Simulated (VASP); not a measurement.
# GdO (P-6m2) in VASP: single point with PBE+U

Aim: the single point of GdO with PBE+U.

Program: VASP 6.6.1. These are calculated values, not measurements. Logs are shortened: lines on timing, memory, paths and dates and some standing lists are left out, and cuts for length are marked.

## 1. The cell of the first run

The structure is hexagonal, space group P-6m2 (No. 187). The conventional cell has a = 3.113 Å, b = 3.113 Å, c = 3.038 Å, α = 90.00°, β = 90.00°, γ = 120.00°. Gd (site symmetry -6m2) has 6 O at 2.35 Å and 8 Gd at 3.04 to 3.11 Å within 3.2 Å. Within 3.2 Å of O (site symmetry -6m2) lie 6 Gd at 2.35 Å and 8 O at 3.04 to 3.11 Å.

## 2. Single point, PBE+U, collinear spin, ferromagnetic start

Contents of INCAR:

```
SYSTEM = GdO
ALGO = Normal
EDIFF = 1E-6
ENCUT = 600
GGA = PE
GGA_COMPAT = .FALSE.
ISIF = 2
ISMEAR = 0
ISPIN = 2
LASPH = .TRUE.
LCHARG = .FALSE.
LDAU = .TRUE.
LDAUJ = 0 0
LDAUL = 3 -1
LDAUPRINT = 1
LDAUTYPE = 2
LDAUU = 4 0
LMAXMIX = 6
LORBIT = 11
LREAL = .FALSE.
LWAVE = .FALSE.
MAGMOM = 7 0
NBANDS = 23
NELM = 200
PREC = Accurate
SIGMA = 0.05
```

Contents of KPOINTS:

```
k-points
0
G
  7 7 6
  0 0 0
```

Contents of POSCAR:

```
GdO
1.0
    3.1132995800      0.0000000000      0.0000000000
   -1.5566497900      2.6961965200      0.0000000000
    0.0000000000      0.0000000000      3.0384261400
Gd O
1 1
Direct
    0.0000000000      0.0000000000      0.0000000000
    0.6666666667      0.3333333333      0.5000000000
```

Potentials or basis: VASP PAW PBE potentials, release 64 (Gd, O).

Run with:

```
$ cat potpaw_PBE.64/Gd/POTCAR potpaw_PBE.64/O/POTCAR > POTCAR
$ mpirun -np 1 vasp_std > vasp.out
```

OUTCAR:

```text
SYSTEM = GdO
   EDIFF = 1E-6
   ENCUT = 600
   GGA = PE
   ISIF = 2
   ISMEAR = 0
   ISPIN = 2
   LASPH = .TRUE.
   LORBIT = 11
   LREAL = .FALSE.
   NELM = 200
   PREC = Accurate

 ion  position               nearest neighbor table
   1  0.000  0.000  0.000-   2 2.35   2 2.35   2 2.35   2 2.35   2 2.35   2 2.35
   2  0.667  0.333  0.500-   1 2.35   1 2.35   1 2.35   1 2.35   1 2.35   1 2.35

  LATTYP: Found a hexagonal cell.
 ALAT       =     3.1132995800
 C/A-ratio  =     0.9759504545

  Lattice vectors:

 A1 = (   3.1132995800,   0.0000000000,   0.0000000000)
 A2 = (  -1.5566497900,   2.6961965200,   0.0000000000)
 A3 = (   0.0000000000,   0.0000000000,   3.0384261400)

Analysis of symmetry for initial positions (statically):
=====================================================================
 Subroutine PRICEL returns:
 Original cell was already a primitive cell.

 Routine SETGRP: Setting up the symmetry group for a
 hexagonal supercell.

 Subroutine GETGRP returns: Found 12 space group operations
 (whereof 12 operations were pure point group operations)
 out of a pool of 24 trial point group operations.

The static configuration has the point symmetry D_3h.

Analysis of symmetry for dynamics (positions and initial velocities):
=====================================================================
 Subroutine PRICEL returns:
 Original cell was already a primitive cell.

 Routine SETGRP: Setting up the symmetry group for a
 hexagonal supercell.

 Subroutine GETGRP returns: Found 12 space group operations
 (whereof 12 operations were pure point group operations)
 out of a pool of 24 trial point group operations.

The dynamic configuration has the point symmetry D_3h.

Analysis of structural, dynamic, and magnetic symmetry:
=====================================================================
 Subroutine PRICEL returns:
 Original cell was already a primitive cell.

 Routine SETGRP: Setting up the symmetry group for a
 hexagonal supercell.

 Subroutine GETGRP returns: Found 12 space group operations
 (whereof 12 operations were pure point group operations)
 out of a pool of 24 trial point group operations.

The overall configuration has the point symmetry D_3h.

 Subroutine INISYM returns: Found 12 space group operations
 (whereof 12 operations are pure point group operations),
 and found     1 'primitive' translations

----------------------------------------------------------------------------------------

                                     Primitive cell

  volume of cell :      25.5048

  direct lattice vectors                    reciprocal lattice vectors
     3.113299580  0.000000000  0.000000000     0.321202626  0.185446423  0.000000000
    -1.556649790  2.696196520  0.000000000     0.000000000  0.370892846  0.000000000
     0.000000000  0.000000000  3.038426140     0.000000000  0.000000000  0.329117758

  length of vectors
     3.113299580  3.113299575  3.038426140     0.370892845  0.370892846  0.329117758

  position of ions in fractional coordinates (direct lattice)
     0.000000000  0.000000000  0.000000000
     0.666666667  0.333333333  0.500000000

  ion indices of the primitive-cell ions
   primitive index   ion index
                 1           1
                 2           2

----------------------------------------------------------------------------------------

 KPOINTS: k-points

Automatic generation of k-mesh.
 Grid dimensions read from file:
 generate k-points for:    7    7    6

 Generating k-lattice:

  Cartesian coordinates                     Fractional coordinates (reciprocal lattice)
     0.045886089  0.026492346  0.000000000     0.142857143  0.000000000  0.000000000
[... 64 lines left out ...]
   NFREE  =      0    steps in history (QN), initial steepest desc. (CG)
   ISIF   =      2    stress and relaxation
   ISYM   =      2    0-nonsym 1-usesym 2-fastsym
   POTIM  = 0.5000    time-step for ionic-motion
   TEBEG  =    0.0;   TEEND  =   0.0 temperature during run
   PSTRESS=    0.0 pullay stress
   NELECT =      24.0000    total number of electrons
   NUPDOWN=      -1.0000    fix difference up-down
   EMIN   =  10.00;   EMAX   =-10.00  energy-range for DOS
   EFERMI =   0.00;   METHOD = LEGACY
   ISMEAR =     0;   SIGMA  =   0.05  broadening in eV -4-tet -1-fermi 0-gaus
   EFERMI_NEDOS =   21; number of points for ismear=-14 and -15
   IALGO  =     38    algorithm
   IMIX   =      4    mixing-type and parameters
     AMIX     =   0.40;   BMIX     =  1.00
     AMIX_MAG =   1.60;   BMIX_MAG =  1.00
  volume/ion in A,a.u.               =      12.75        86.06
  Fermi-wavevector in a.u.,A,eV,Ry     =   1.604248  3.031589 35.016116  2.573612
  Thomas-Fermi vector in A             =   2.700783
   LORBIT       =     11    0 simple, 1 ext, 2 COOP (PROOUT), +10 PAW based schemes
 LDA+U is selected, type is set to LDAUTYPE =  2
   angular momentum for each species LDAUL =     3   -1
   U (eV)           for each species LDAUU =   4.0  0.0
   J (eV)           for each species LDAUJ =   0.0  0.0
   GGA     = PE    functional components
   LHFCALC =     F    Hartree Fock is set to
   AEXX    =    0.0000 exact exchange contribution
   IVDW    =     0    specifies the selected vdW correction
   LEPSILON=     F    determine dielectric tensor
   LRPA    =     F    only Hartree local field effects (RPA)
 spin polarized calculation
 Gauss-broadening in eV      SIGMA  =   0.05
  energy-cutoff  :      600.00
  volume of cell :       25.50
 maximum number of plane-waves:       877
 NGX is ok and might be reduce to    28

atom =   1  type =  1  l = 3

 onsite density matrix

spin component  1

  0.9911  0.0000 -0.0000  0.0000  0.0000  0.0000 -0.0000
  0.0000  0.9934  0.0000  0.0000  0.0000  0.0000  0.0000
 -0.0000  0.0000  0.9909 -0.0000  0.0000  0.0000 -0.0000
  0.0000  0.0000 -0.0000  0.9900  0.0000 -0.0000 -0.0000
  0.0000  0.0000  0.0000  0.0000  0.9909  0.0000 -0.0000
  0.0000  0.0000  0.0000 -0.0000  0.0000  0.9934 -0.0000
 -0.0000  0.0000 -0.0000 -0.0000 -0.0000 -0.0000  0.9881

spin component  2

  0.0066 -0.0000 -0.0000  0.0000  0.0000  0.0000 -0.0000
 -0.0000  0.0108 -0.0000 -0.0000  0.0000  0.0000 -0.0000
 -0.0000 -0.0000  0.0087  0.0000 -0.0000 -0.0000  0.0000
  0.0000 -0.0000  0.0000  0.0081  0.0000 -0.0000 -0.0000
  0.0000  0.0000 -0.0000  0.0000  0.0087  0.0000 -0.0000
  0.0000  0.0000 -0.0000 -0.0000  0.0000  0.0108  0.0000
 -0.0000 -0.0000  0.0000 -0.0000 -0.0000  0.0000  0.0040

 occupancies and eigenvectors

  o =  0.0040  v =  0.0000  0.0000  0.0000  0.0000  0.0000  0.0000  0.0000  0.0000  0.0000 -0.0000 -0.0000  0.0000 -0.0000  1.0000      0.0000  0.0000  0.0000  0.0000  0.0000  0.0000  0.0000  0.0000  0.0000  0.0000  0.0000  0.0000  0.0000  0.0000
  o =  0.0066  v =  0.0000  0.0000  0.0000  0.0000  0.0000  0.0000  0.0000  1.0000  0.0000  0.0000 -0.0000 -0.0000 -0.0000 -0.0000      0.0000  0.0000  0.0000  0.0000  0.0000  0.0000  0.0000  0.0000  0.0000  0.0000  0.0000  0.0000  0.0000  0.0000
  o =  0.0081  v =  0.0000  0.0000  0.0000  0.0000  0.0000  0.0000  0.0000 -0.0000 -0.0000  0.0000 -1.0000 -0.0000 -0.0000 -0.0000      0.0000  0.0000  0.0000  0.0000  0.0000  0.0000  0.0000  0.0000  0.0000  0.0000  0.0000  0.0000  0.0000  0.0000
  o =  0.0087  v =  0.0000  0.0000  0.0000  0.0000  0.0000  0.0000  0.0000  0.0000 -0.0000 -1.0000 -0.0000 -0.0000 -0.0000  0.0000      0.0000  0.0000  0.0000  0.0000  0.0000  0.0000  0.0000  0.0000  0.0000  0.0000  0.0000  0.0000  0.0000  0.0000
  o =  0.0087  v =  0.0000  0.0000  0.0000  0.0000  0.0000  0.0000  0.0000  0.0000 -0.0000 -0.0000 -0.0000  1.0000 -0.0000 -0.0000      0.0000  0.0000  0.0000  0.0000  0.0000  0.0000  0.0000  0.0000  0.0000  0.0000  0.0000  0.0000  0.0000  0.0000
  o =  0.0108  v =  0.0000  0.0000  0.0000  0.0000  0.0000  0.0000  0.0000  0.0000 -0.0145 -0.0000 -0.0000  0.0000  0.9999 -0.0000      0.0000  0.0000  0.0000  0.0000  0.0000  0.0000  0.0000  0.0000  0.0000  0.0000  0.0000  0.0000  0.0000  0.0000
  o =  0.0108  v =  0.0000  0.0000  0.0000  0.0000  0.0000  0.0000  0.0000 -0.0000  0.9999 -0.0000 -0.0000  0.0000  0.0145 -0.0000      0.0000  0.0000  0.0000  0.0000  0.0000  0.0000  0.0000  0.0000  0.0000  0.0000  0.0000  0.0000  0.0000  0.0000
  o =  0.9881  v =  0.0000 -0.0000  0.0000  0.0000  0.0000 -0.0000  1.0000  0.0000  0.0000  0.0000  0.0000  0.0000  0.0000  0.0000      0.0000  0.0000  0.0000  0.0000  0.0000  0.0000  0.0000  0.0000  0.0000  0.0000  0.0000  0.0000  0.0000  0.0000
  o =  0.9900  v = -0.0000  0.0000 -0.0000 -1.0000 -0.0000 -0.0000  0.0000  0.0000  0.0000  0.0000  0.0000  0.0000  0.0000  0.0000      0.0000  0.0000  0.0000  0.0000  0.0000  0.0000  0.0000  0.0000  0.0000  0.0000  0.0000  0.0000  0.0000  0.0000
  o =  0.9909  v =  0.0000  0.0000  1.0000 -0.0000 -0.0000 -0.0000  0.0000  0.0000  0.0000  0.0000  0.0000  0.0000  0.0000  0.0000      0.0000  0.0000  0.0000  0.0000  0.0000  0.0000  0.0000  0.0000  0.0000  0.0000  0.0000  0.0000  0.0000  0.0000
  o =  0.9909  v = -0.0000  0.0000 -0.0000  0.0000 -1.0000  0.0000  0.0000  0.0000  0.0000  0.0000  0.0000  0.0000  0.0000  0.0000      0.0000  0.0000  0.0000  0.0000  0.0000  0.0000  0.0000  0.0000  0.0000  0.0000  0.0000  0.0000  0.0000  0.0000
  o =  0.9911  v =  1.0000 -0.0000 -0.0000  0.0000  0.0000 -0.0000 -0.0000  0.0000  0.0000  0.0000  0.0000  0.0000  0.0000  0.0000      0.0000  0.0000  0.0000  0.0000  0.0000  0.0000  0.0000  0.0000  0.0000  0.0000  0.0000  0.0000  0.0000  0.0000
  o =  0.9934  v =  0.0000 -0.9961  0.0000 -0.0000 -0.0000  0.0884 -0.0000  0.0000  0.0000  0.0000  0.0000  0.0000  0.0000  0.0000      0.0000  0.0000  0.0000  0.0000  0.0000  0.0000  0.0000  0.0000  0.0000  0.0000  0.0000  0.0000  0.0000  0.0000
  o =  0.9934  v = -0.0000 -0.0884  0.0000  0.0000 -0.0000 -0.9961 -0.0000  0.0000  0.0000  0.0000  0.0000  0.0000  0.0000  0.0000      0.0000  0.0000  0.0000  0.0000  0.0000  0.0000  0.0000  0.0000  0.0000  0.0000  0.0000  0.0000  0.0000  0.0000

 number of electron      23.9999998 magnetization       7.5320102

 Free energy of the ion-electron system (eV)
  ---------------------------------------------------
  ext. energy  EPLUGINS =         0.00000000
  ---------------------------------------------------
  free energy    TOTEN  =       -20.95338264 eV

  energy without entropy =      -20.95318468  energy(sigma->0) =      -20.95328366

 E-fermi :   7.1808     XC(G=0): -12.5896

 val. band max:        7.1058530916   @ k =   0.2857   0.1429   0.0000
 cond. band min:       7.2485731659   @ k =   0.2857   0.1429   0.5000
 fundamental gap:      0.1427200743
 Fermi energy:         7.1807601356

 spin component 1

 k-point     1 :       0.0000    0.0000    0.0000
  band No.  band energies     occupation
      1     -38.4904      1.00000
      2     -15.2353      1.00000
      3     -15.0220      1.00000
      4     -15.0220      1.00000
      5     -13.4053      1.00000
      6       0.0311      1.00000
[... 1241 lines left out ...]
     22      21.0055      0.00000
     23      23.2607      0.00000

 [... further k-points ...]

------------------------ aborting loop because EDIFF is reached ----------------------------------------

  FORCE on cell =-STRESS in cart. coord.  units (eV):
  Direction    XX          YY          ZZ          XY          YZ          ZX
  --------------------------------------------------------------------------------------
  -------------------------------------------------------------------------------------
  Total        5.4659596      5.4659596      5.5469693      0.0000000      0.0000000      0.0000000
  in kB      343.3648691    343.3648676    348.4537992      0.0000000      0.0000000      0.0000000
  external PRESSURE =     345.0611786 kB  Pullay stress =       0.0000000 kB

 VOLUME and BASIS-vectors are now :
 -----------------------------------------------------------------------------
  energy-cutoff  :      600.00
  volume of cell :       25.50
      direct lattice vectors                 reciprocal lattice vectors
     3.113299580  0.000000000  0.000000000     0.321202626  0.185446423  0.000000000
    -1.556649790  2.696196520  0.000000000     0.000000000  0.370892846  0.000000000
     0.000000000  0.000000000  3.038426140     0.000000000  0.000000000  0.329117758

 POSITION                                       TOTAL-FORCE (eV/Angst)
 -----------------------------------------------------------------------------------
      0.00000      0.00000      0.00000         0.000000     -0.000000      0.000000
      1.55665      0.89873      1.51921        -0.000000      0.000000      0.000000
 -----------------------------------------------------------------------------------
    total drift:                                0.000000     -0.000000      0.000000

  FREE ENERGIE OF THE ION-ELECTRON SYSTEM (eV)
  ---------------------------------------------------
  free  energy   TOTEN  =       -20.9533826437 eV

  energy  without entropy=      -20.9531846849  energy(sigma->0) =      -20.95328366

 total charge

# of ion       s       p       d       f       tot
--------------------------------------------------
    1        2.039   5.643   0.805   6.986  15.473
    2        1.559   3.501   0.000   0.000   5.060
--------------------------------------------------
tot          3.598   9.144   0.805   6.986  20.533

 magnetization (x)

# of ion       s       p       d       f       tot
--------------------------------------------------
    1        0.007  -0.064   0.251   6.876   7.069
    2       -0.002  -0.025   0.000   0.000  -0.027
--------------------------------------------------
tot          0.005  -0.089   0.251   6.876   7.042
```

Wall time 51 s (1 thread of Intel Xeon (Emerald Rapids), shared host); peak memory 0.19 GiB.

What came out:

```
Free energy                                           : -20.9534 eV
Pressure                                              : 34.5 GPa
Net moment                                            : 7.53 μB per cell
Site moments                                          : Gd +7.07; O -0.03 μB
Valence electrons inside the program's atomic spheres : Gd 15.47; O 5.06
```

Stress tensor (GPa, compression positive):
```
34.34  0.00  0.00
 0.00 34.34  0.00
 0.00  0.00 34.85
```

Eigenvalues of the final occupation matrices:
```tsv
site	spin	trace	eigenvalues
site 1 f	1	6.94	0.99 0.99 0.99 0.99 0.99 0.99 0.99
site 1 f	2	0.06	0.00 0.01 0.01 0.01 0.01 0.01 0.01
```

Caveat: the cell stands under pressure; spin-orbit coupling is left out, which moves the levels of the heavy elements; a cell with one magnetic atom can't hold antiferromagnetic order, which such compounds often take. The state reached can hang on the start; a lower one may exist.
